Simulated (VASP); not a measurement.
Set up this calculation in VASP 6.6.1, as the native input.

```
Task                   : single point
Functional             : r2SCAN
Potentials or basis    : VASP PAW PBE potentials, release 64 (B, P)
Cutoff                 : 520 eV
k mesh                 : 4 × 4 × 4
Occupations            : fermi-dirac, width 0.02 eV
Spin                   : no spin polarisation
Dipole correction      : no
Further INCAR settings : LREAL = Auto; ALGO = Normal; EDIFF = 1e-06; NBANDS = 46
```

The system is BP.

```
B P
1.0
     0.00000    4.53663    4.53663
     4.53663    0.00000    4.53663
     4.53663    4.53663    0.00000
B P
8 8
Direct
  0.99974 0.00023 0.99716
  0.00027 0.99487 0.50306
  0.99625 0.49676 0.00391
  0.00029 0.50231 0.50342
  0.49772 0.00461 0.99842
  0.50300 0.00186 0.49510
  0.49834 0.50910 0.99535
  0.49946 0.50368 0.49714
  0.12326 0.12471 0.12514
  0.12823 0.12421 0.62243
  0.12300 0.62304 0.12874
  0.12464 0.62427 0.62712
  0.62650 0.13361 0.11671
  0.62892 0.12478 0.62419
  0.62426 0.62849 0.11994
  0.62727 0.62731 0.62415
```

The input as run:

POSCAR

```
BP
1.0
    0.0000000000      4.5366313447      4.5366313447
    4.5366313447      0.0000000000      4.5366313447
    4.5366313447      4.5366313447      0.0000000000
B P
8 8
Direct
   -0.0002624194      0.0002269305     -0.0028431889
    0.0002674892     -0.0051252787      0.5030630277
   -0.0037535560      0.4967563659      0.0039122641
    0.0002885401      0.5023143445      0.5034230967
    0.4977198561      0.0046134452     -0.0015823415
    0.5029972300      0.0018595295      0.4951039283
    0.4983394788      0.5091023106     -0.0046458481
    0.4994550643      0.5036844139      0.4971412329
    0.1232617238      0.1247128005      0.1251388876
    0.1282258698      0.1242085718      0.6224267051
    0.1229985330      0.6230409273      0.1287360501
    0.1246393981      0.6242717966      0.6271230311
    0.6264962445      0.1336111431      0.1167111585
    0.6289167629      0.1247770553      0.6241883646
    0.6242624284      0.6284884716      0.1199375613
    0.6272721506      0.6273087416      0.6241530962
```

INCAR.step1

```
SYSTEM = BP
  ALGO = Normal
  EDIFF = 1E-4
  ENCUT = 520
  GGA = PE
  ISMEAR = -1
  LASPH = .True.
  LCHARG = .False.
  LREAL = Auto
  LWAVE = .True.
  NBANDS = 46
  NELM = 100
  PREC = Accurate
  SIGMA = 0.02
```

INCAR.step2

```
SYSTEM = BP
  ALGO = Normal
  EDIFF = 1E-6
  ENCUT = 520
  ISIF = 2
  ISMEAR = -1
  ISTART = 1
  LASPH = .True.
  LCHARG = .False.
  LMIXTAU = .True.
  LREAL = Auto
  LWAVE = .False.
  METAGGA = R2SCAN
  NBANDS = 46
  NELM = 100
  PREC = Accurate
  SIGMA = 0.02
```

KPOINTS

```
k-points
0
Gamma
  4 4 4
  0 0 0
```

Potentials or basis: VASP PAW PBE potentials, release 64 (B, P).

Launch:

```console
$ cat potpaw_PBE.64/B/POTCAR potpaw_PBE.64/P/POTCAR > POTCAR
$ cp INCAR.step1 INCAR
$ mpirun -np 1 vasp_std > vasp.out
$ cp INCAR.step2 INCAR
$ mpirun -np 1 vasp_std > vasp.out
```

Results of the run:

- Pressure: -0.4 GPa
- Largest force: 0.663 eV/Å
- Band gap on the k mesh: 1.43 eV

Caveat: the atoms stand as in a frame of molecular dynamics; the PAW data sets were made with another functional, which shifts forces and pressure a little.

Wall time 33 min on 1 thread of Intel(R) Xeon(R) Platinum 8259CL CPU @ 2.50GHz (Skylake/Cascade Lake), with other jobs on the host, peak memory 0.44 GiB.
